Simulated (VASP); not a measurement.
Runs of VASP 6.6.1 on C. The structure is that of space group Fd-3m (No. 227), or close to it. The cells are those of the table. 

```csv
task,cell,gap on the mesh (eV),pressure (GPa)
single point,"a = 2.521 Å, angles 60.0°, 2 atoms",4.15,(b)
single point,"a = 2.510 Å, angles 60.0°, 2 atoms",4.18,8.1
relaxation of cell and atoms,"relaxed to 1e-06 GPa from a = 2.524 Å, angles 60.0°, 2 atoms",4.14,0.0
single point,"a = 2.525 Å, angles 60.0°, 2 atoms",4.14,0.0
single point,"a = 2.514 Å, angles 60.0°, 2 atoms",(a),6.1
single point,"a = 2.524 Å, angles 60.0°, 2 atoms",4.14,1.0
relaxation of cell and atoms,"relaxed to 0.96 GPa from a = 2.521 Å, angles 60.0°, 2 atoms",4.14,1.0
relaxation of cell and atoms,"relaxed to 4 GPa from a = 2.518 Å, angles 60.0°, 2 atoms",4.16,4.1
```

Alike in all rows: level PBE; potentials or basis VASP PAW PBE potentials, release 64 (C); no spin polarisation; k mesh 18 × 18 × 18; cutoff (eV) 600; smearing gaussian 0.02 eV.

**Question.** Estimate the missing entries.

**Answer.** (a) 4.17; (b) 2.5.

Caveats: the cell is relaxed towards a set pressure, so the run minimises the enthalpy, not the energy (at least some runs); the cell stands under pressure (at least some runs); the relaxation stopped at its first step, so nothing moved (at least some runs).

A k mesh can miss the band edges.

Wall-clock times with 2 atoms in the input: PBE cell relaxation (2 runs), 11 to 15 s each; PBE single point (5 runs), 21 to 34 s each. They ran on one MPI rank of Intel Xeon (Emerald Rapids) or Intel Xeon 8481C. Launch command: `mpirun -np 1 vasp_std > vasp.out`. Each time covers all that its run computed. The hosts were shared with other jobs.
